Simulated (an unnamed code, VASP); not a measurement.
One calculation of TlH2, two programs

```
Tl H
1.0
     3.56565    0.00000    0.00000
    -1.78283    3.08795    0.00000
     0.00000    0.00000    4.31420
Tl H
1 2
Direct
  0.00000 0.00000 0.00000
  0.33333 0.66667 0.21253
  0.66667 0.33333 0.78747
```

Change from the starting cell: species swapped into the SnSe2 type (P-3m1, No. 164).

Alike in both runs: functional PBE; k mesh 18 × 18 × 10; occupations gaussian, width 0.1 eV; no spin polarisation.

The unnamed code relaxed the structure, and its values are those at the end. VASP's run is a single point on that final structure, the one shown.

|  | VASP | unnamed code |
| --- | --- | --- |
| version | VASP 6.6.1 | unnamed code |
| potentials or method | VASP PAW PBE potentials, release 64 (Tl_d, H) | scalar-relativistic, plane waves, PAW |
| plane-wave cutoff (eV) | 520 | 420 |
| valence electrons in the cell | 15 | 15 |

The unnamed code gave:

| Item | Value |
| --- | --- |
| gap on the k mesh at the Fermi level (eV) | none |
| pressure (GPa) | 0.0 |

Which values does VASP return?

gap on the k mesh at the Fermi level (eV): none; pressure (GPa): -0.1.

A gap of «none» marks a metal or a gap that the smearing closes.

Neither program's run includes spin-orbit coupling.

Cost of the runs:

- unnamed code: 71 s of wall time on 1 thread of an Arm Neoverse V1, started by `dft run input.yaml --threads 1 --pin off --max-ram 2048MiB --backend cpu --events-out ev --progress --plain --runs-dir out`.

Each time is that of a single run on a host shared with other jobs, which can slow it. The unnamed code's time covers its whole relaxation, of 6 steps. The unnamed code was a development build.
